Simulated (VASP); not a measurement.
Input of a VASP 6.6.1 run:

Contents of INCAR:

```
SYSTEM = YN
ALGO = Normal
EDIFF = 1E-8
ENCUT = 520
GGA = PE
GGA_COMPAT = .FALSE.
ISIF = 2
ISMEAR = -1
LASPH = .TRUE.
LCHARG = .FALSE.
LEFG = .TRUE.
LREAL = .FALSE.
LWAVE = .FALSE.
NBANDS = 15
NELM = 120
PREC = Accurate
SIGMA = 0.08
```

Contents of KPOINTS:

```
k-points
0
G
  12 12 12
  0 0 0
```

File POSCAR:

```
YN
1.0
    0.0000000000      2.6910906138      2.6910906138
    2.6910906138      0.0000000000      2.6910906138
    2.6910906138      2.6910906138      0.0000000000
Y N
1 1
Direct
    0.0000000000      0.0000000000      0.0000000000
    0.2500000000      0.2500000000      0.2500000000
```

Potentials or basis: VASP PAW PBE potentials, release 64 (Y_sv, N).

Command:

```bash
$ cat potpaw_PBE.64/Y_sv/POTCAR potpaw_PBE.64/N/POTCAR > POTCAR
$ mpirun -np 1 vasp_std > vasp.out
```

(1) Predict the pressure.

(2) Predict the band gap on the k mesh.

## Answers

(1) -5.9 GPa.

(2) 1.90 eV, indirect (least direct gap 2.18 eV).

Caveat: without QUAD_EFG the Cq values of the log hold for a quadrupole moment of 1 mb, not for the nuclei.

Time and hardware: the VASP run behind this (2 atoms in its input) needed 31 s of wall time on one MPI rank of Intel Xeon Platinum 8488C (Sapphire Rapids). The host was shared with other jobs, which can slow a run.
